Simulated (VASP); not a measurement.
Wanted: the native input for a VASP 6.6.1 run.

- Task: relaxation of the atoms
- Functional: PBEsol
- Potentials or basis: VASP PAW PBE potentials, release 64 (F, Br, Cs_sv, Na_pv)
- Cutoff: 520 eV
- k mesh: 6 × 6 × 6
- Occupations: methfessel-paxton, width 0.0385 eV
- Spin: no spin polarisation
- Dipole correction: no
- Further INCAR settings: ALGO = Normal; EDIFF = 1e-06; IBRION = 2; EDIFFG = -0.03; NSW = 80

The structure of Cs2NaBrF6 lies in POSCAR:

```
Cs2NaBrF6
1.0
    0.0000000000      4.5913830000      4.5913830000
    4.5913830000      0.0000000000      4.5913830000
    4.5913830000      4.5913830000      0.0000000000
F Br Cs Na
6 1 2 1
Direct
    0.7500000000      0.2500000000      0.2500000000
    0.2500000000      0.7500000000      0.2500000000
    0.2500000000      0.7500000000      0.7500000000
    0.7500000000      0.2500000000      0.7500000000
    0.2500000000      0.2500000000      0.7500000000
    0.7500000000      0.7500000000      0.2500000000
    0.0000000000      0.0000000000      0.0000000000
    0.2500000000      0.2500000000      0.2500000000
    0.7500000000      0.7500000000      0.7500000000
    0.5000000000      0.5000000000      0.5000000000
```

The input as run:

INCAR

```
PREC     = Accurate       # precision mode
ENCUT    = 520            # plane-wave cutoff, eV
EDIFF    = 1E-6           # SCF threshold, eV
ISMEAR   = 1              # smearing method
SIGMA    = 0.0385         # smearing width, eV
LREAL    = False          # projectors in reciprocal space
LASPH    = True           # aspherical terms in the spheres
NELM     = 60             # most SCF steps
ALGO     = Normal         # electronic algorithm
ISIF     = 2              # what is computed and relaxed
LWAVE    = False          # write WAVECAR
LCHARG   = False          # write CHGCAR
GGA      = PS             # functional
IBRION   = 2              # ionic algorithm
NSW      = 80             # ionic steps
EDIFFG   = -0.03          # ionic threshold
KPAR     = 2
```

KPOINTS

```
Automatic mesh
0
Gamma
  6 6 6
```

Potentials or basis: VASP PAW PBE potentials, release 64 (F, Br, Cs_sv, Na_pv).

Launch:

```console
$ cat potpaw_PBE.64/F/POTCAR potpaw_PBE.64/Br/POTCAR potpaw_PBE.64/Cs_sv/POTCAR potpaw_PBE.64/Na_pv/POTCAR > POTCAR
$ mpirun -np 2 vasp_std > vasp.out
```

It gave:

```json
{
  "Energy gained by relaxing": "14.8 meV/atom",
  "Ionic steps": "3",
  "Pressure after relaxing": "-2.1 GPa",
  "Band gap on the k mesh": "zero (bands 37 and 38 overlap by 0.15 eV)"
}
```

Caveat: the PAW data sets were made with another functional, which shifts forces and pressure a little; spin-orbit coupling is left out, which moves the levels of the heavy elements.

Wall time 7.4 min on 2 MPI ranks on Intel(R) Xeon(R) Platinum 8259CL CPU @ 2.50GHz (Skylake/Cascade Lake) (shared host), peak memory 0.4 GiB a rank.
